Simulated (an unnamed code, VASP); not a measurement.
**Two plane-wave programs on Sr**

```
CELL_PARAMETERS angstrom
0.00000 2.90289 2.90289
2.90289 0.00000 2.90289
2.90289 2.90289 0.00000
ATOMIC_POSITIONS crystal
Sr 0.00000 0.00000 0.00000
```

Alike in both runs: task single point; functional LDA; k mesh 9 × 9 × 9; occupations methfessel-paxton of order 1, width 0.2 eV; no spin polarisation.

```csv
,VASP,unnamed code
version,VASP 6.6.1,unnamed code
potentials or method,"VASP PAW LDA potentials, release 64 (Sr_sv), cutoff 500 eV","plane waves (420 eV) with PAW, scalar-relativistic"
valence electrons in the cell,10,10
```

|  | VASP | unnamed code | unnamed code less VASP |
| --- | --- | --- | --- |
| pressure (GPa) | -0.1 | -0.1 | 0.00 |

LDA's correlation is that of Perdew and Zunger in VASP and of Perdew and Wang (1992) in the unnamed code.

How long it took:

- unnamed code: 0.64 s of wall time on 2 threads of an Arm Neoverse V1, started by `dft run input.yaml --threads 2 --pin off --max-ram 5120MiB --backend cpu --events-out ev --progress --plain --runs-dir out`.

Each run was timed once on a shared host, so it is rough. A run may also have computed things that aren't shown. The unnamed code was a development build. These times show the scale of the cost.
